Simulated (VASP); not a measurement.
Runs of VASP 6.6.1 on AlP. The structure is that of space group F-43m (No. 216), or close to it. The cells are those of the table. 

| task | cell | k mesh | cutoff (eV) | smearing | dipole correction | tolerance level | purpose | route | gap on the mesh (eV) | pressure (GPa) |
| --- | --- | --- | --- | --- | --- | --- | --- | --- | --- | --- |
| single point | a = 3.854 Å, angles 60.0°, 2 atoms | 8 × 8 × 8 | 550 | fermi-dirac 0.05 eV | no | - | - | - | 1.90 | 1.1 |
| single point | a = 3.802 Å, angles 60.0°, 2 atoms | 8 × 8 × 8 | 550 | fermi-dirac 0.05 eV | no | - | - | - | 1.82 | 5.3 |
| single point | a = 3.829 Å, angles 60.0°, 2 atoms | 8 × 8 × 8 | 550 | fermi-dirac 0.05 eV | no | - | - | - | 1.86 | 3.1 |
| single point | a = 3.905 Å, angles 60.0°, 2 atoms | 8 × 8 × 8 | 550 | fermi-dirac 0.05 eV | no | - | - | - | 1.97 | -2.4 |
| single point | a = 3.776 Å, angles 60.0°, 2 atoms | 8 × 8 × 8 | 550 | fermi-dirac 0.05 eV | no | - | - | - | (d) | (b) |
| single point | a = 3.880 Å, angles 60.0°, 2 atoms | 8 × 8 × 8 | 550 | fermi-dirac 0.05 eV | no | - | - | - | 1.94 | (a) |
| band structure | a = 3.854 Å, angles 60.0°, 2 atoms | 11 × 11 × 11 | 510 | gaussian 0.03 eV | - | standard | bands | KPOINTS_OPT | 1.96 | 1.1 |
| band structure | a = 3.854 Å, angles 60.0°, 2 atoms | 6 × 6 × 6 | 290 | gaussian 0.03 eV | - | standard | bands | KPOINTS_OPT | 1.90 | - |
| single point | a = 3.930 Å, angles 60.0°, 2 atoms | 8 × 8 × 8 | 550 | fermi-dirac 0.05 eV | no | - | - | - | (c) | -3.8 |

Alike in all rows: level r2SCAN; potentials or basis VASP PAW PBE potentials, release 64 (P, Al); no spin polarisation.

Question: Estimate the missing entries.

Answer: (a) -0.7; (b) 7.8; (c) 2.00; (d) 1.78.

Caveats: the PAW data sets were made with another functional, which shifts forces and pressure a little; the cell stands under pressure (at least some runs); the cutoff is under 1.25 times the usual one of these potentials, so pressure, stress and relaxed cells hold a basis-set (Pulay) error (at least some runs); the cell stands under tension (at least some runs).

A k mesh can miss the band edges.

Wall times with 2 atoms in the input: r2SCAN single point (7 runs), 96 s to 2.2 min each on one MPI rank of Intel Xeon 8259CL; r2SCAN band structure (2 runs), 27 s to 5.8 min each on one MPI rank of Intel Xeon 6975P-C (Granite Rapids). Launch command: `mpirun -np 1 vasp_std > vasp.out`. The times give a sense of scale, and aren't a controlled comparison. The hosts were shared with other jobs, which can slow a run.
